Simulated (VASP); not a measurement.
# Se: single point with PBEsol

Crystal: Se.

```
Se
1.0
    -1.41380    1.41380    1.41380
     1.41380   -1.41380    1.41380
     1.41380    1.41380   -1.41380
Se
1
Direct
  0.00000 0.00000 0.00000
```

This isn't the form of Se at room conditions, which is trigonal, of chains.

| Quantity | Value |
| --- | --- |
| Program | VASP 6.6.1 |
| Task | single point |
| Functional | PBEsol |
| Potentials or basis | VASP PAW PBE potentials, release 64 (Se) |
| Cutoff | 520 eV |
| k mesh | 30 × 30 × 30 |
| Occupations | gaussian, width 0.03 eV |
| Spin | no spin polarisation |

| Item | Value |
| --- | --- |
| Pressure | 150.6 GPa |
| Band gap on the k mesh | zero (bands 3 and 4 overlap by 14.96 eV) |

Levels at points of the mesh, in eV from the Fermi level:
```csv
k point,band 1,band 2,band 3,band 4,band 5,band 6,band 7,band 8
"(0.00, 0.00, 0.00)",-23.74,7.33,7.33,7.33,13.95,13.95,13.95,17.68
"(0.50, 0.00, 0.00)",-15.51,-13.08,0.45,3.90,7.27,7.94,21.83,23.79
"(0.50, 0.50, 0.50)",-8.01,-6.35,-6.35,-6.35,0.31,0.31,30.03,30.03
```

Run time: 40 s on 1 thread of Intel(R) Xeon(R) Platinum 8259CL CPU @ 2.50GHz (Skylake/Cascade Lake) (shared host), peak memory 0.18 GiB.

Caveat: the cell stands under pressure; the PAW data sets were made with another functional, which shifts forces and pressure a little.
